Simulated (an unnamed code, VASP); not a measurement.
## SbS2: VASP beside the unnamed code

```
Sb S
1.0
     3.65044    0.00000    0.00000
    -1.82522    3.16137    0.00000
     0.00000    0.00000   12.86133
Sb S
2 4
Cartesian
  0.0000 2.1076 3.2153
  1.8252 1.0538 9.6460
  0.0000 2.1076 7.9578
  1.8252 1.0538 1.5271
  0.0000 2.1076 11.3342
  1.8252 1.0538 4.9035
```

Alike in both runs: functional PBE; k mesh 6 × 6 × 2; occupations gaussian, width 0.1 eV; no spin polarisation.

The unnamed code relaxed the structure, and its values are those at the end. VASP's run is a single point on that final structure, the one shown.

|  | VASP | unnamed code |
| --- | --- | --- |
| version | VASP 6.6.1 | unnamed code |
| potentials or method | VASP PAW PBE potentials, release 64 (Sb, S) | scalar-relativistic, plane waves, PAW |
| plane-wave cutoff (eV) | 520 | 420 |
| valence electrons in the cell | 34 | 54 |

```csv
,VASP,unnamed code,unnamed code less VASP
gap on the k mesh at the Fermi level (eV),none,none,-
pressure (GPa),-0.1,0.2,+0.23
rms of the force components (eV/Å),0.008,0.004,-0.0047
```

A gap of «none» marks a metal or a gap that the smearing closes. With one functional, cell and mesh, what is left measures potentials, basis and numerics. VASP's potentials hold 34 valence electrons a cell and the unnamed code's 54, so a difference there can come from the potentials and not from the codes.

Spin-orbit coupling is off throughout.

Time and hardware:

- unnamed code: 100 s of wall time on 1 thread of an AMD EPYC (Zen 3), started by `dft run input.yaml --threads 1 --pin off --max-ram 2560MiB --backend cpu --events-out ev --progress --plain --runs-dir out`.

Each run was timed once on a host shared with other jobs, which can slow it. The unnamed code's time covers its whole relaxation, of 12 steps. The unnamed code was a development build.
